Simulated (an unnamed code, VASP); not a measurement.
Two plane-wave programs on SiNi

```
Si Ni
1.0
     3.02662    0.00000    0.00000
     0.00000    3.27350    0.00000
     0.00000    0.00000    4.69776
Si Ni
2 2
Direct
  0.50000 0.50000 0.84230
  0.00000 0.00000 0.15770
  0.50000 0.50000 0.34422
  0.00000 0.00000 0.65578
```

Alike in both runs: task single point; functional PBE; k mesh 8 × 8 × 6; occupations gaussian, width 0.1 eV; no spin polarisation.

|  | VASP | unnamed code |
| --- | --- | --- |
| version | VASP 6.6.1 | unnamed code |
| potentials or method | VASP PAW PBE potentials, release 64 (Si, Ni_sv_GW) | scalar-relativistic, plane waves, PAW |
| plane-wave cutoff (eV) | 690 | 420 |
| valence electrons in the cell | 44 | 44 |

|  | VASP | unnamed code | unnamed code less VASP |
| --- | --- | --- | --- |
| gap on the k mesh at the Fermi level (eV) | none | none | - |
| pressure (GPa) | 0.6 | 1.2 | +0.54 |
| traceless stress, the component that is largest in VASP (GPa) | 0.97 | 0.98 | +0.006 |
| rms of the force components (eV/Å) | 0.082 | 0.079 | -0.0029 |

Atom by atom the forces differ by 0.003 eV/Å (rms over components). A gap of «none» marks a metal or a gap that the smearing closes. With one functional, cell and mesh, what is left measures potentials, basis and numerics.

How long it took:

|  | VASP | unnamed code |
| --- | --- | --- |
| wall time | not given | 5.3 s |
| run on | 1 core | 1 thread |
| processor | AMD EPYC 7R43 (Zen 3) | Arm Neoverse V2 |
| launch command | `mpirun -np 1 vasp_std > vasp.out` | `dft run input.yaml --threads 1 --pin off --max-ram 2560MiB --backend cpu --events-out ev --progress --plain --runs-dir out` |

Each run was timed once on a shared host, so it is rough. A time includes anything else that the run computed. The unnamed code was a development build. These times show the scale of the cost.
